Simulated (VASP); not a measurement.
A run of VASP 6.6.1:

File INCAR:

```
PREC = Accurate
ENCUT = 520
EDIFF = 1E-6
ISMEAR = 0
SIGMA = 0.1
LREAL = False
LASPH = True
NELM = 150
ALGO = Normal
ISIF = 2
LWAVE = False
LCHARG = False
ISPIN = 2
MAGMOM = -1 1 0 0 0 0 0 0 0 0
LORBIT = 11
LMAXMIX = 4
GGA = PE
NBANDS = 37
```

The input KPOINTS:

```
regular mesh
0
Gamma
  6 6 4
```

File POSCAR:

```
TiH3Br
1.0
    5.7018972800      0.0000000000      0.0000000000
   -2.8509486400      4.9379878900      0.0000000000
    0.0000000000      0.0000000000      4.6912489700
Ti H Br
2 6 2
Direct
    0.0000000000      0.0000000000      0.5000000000
    0.0000000000      0.0000000000      0.0000000000
    0.8460860000      0.6921719900      0.7500000000
    0.3078280100      0.1539140000      0.7500000000
    0.1539140000      0.8460860000      0.2500000000
    0.8460860000      0.1539140000      0.7500000000
    0.6921719900      0.8460860000      0.2500000000
    0.1539140000      0.3078280100      0.2500000000
    0.6666666700      0.3333333300      0.2500000000
    0.3333333300      0.6666666700      0.7500000000
```

Potentials or basis: VASP PAW PBE potentials, release 64 (Ti_sv, H, Br).

Run with:

```sh
$ cat potpaw_PBE.64/Ti_sv/POTCAR potpaw_PBE.64/H/POTCAR potpaw_PBE.64/Br/POTCAR > POTCAR
$ mpirun -np 1 vasp_std > vasp.out
```

Hardware: 1 thread of Intel(R) Xeon(R) 6975P-C (Granite Rapids), on a shared host.

Q: How long does it take, and how much memory?

A: It took 5.7 min on 1 thread of Intel(R) Xeon(R) 6975P-C (Granite Rapids) (shared host), peak memory 0.37 GiB. Counts: scf iterations 18, k points 21.
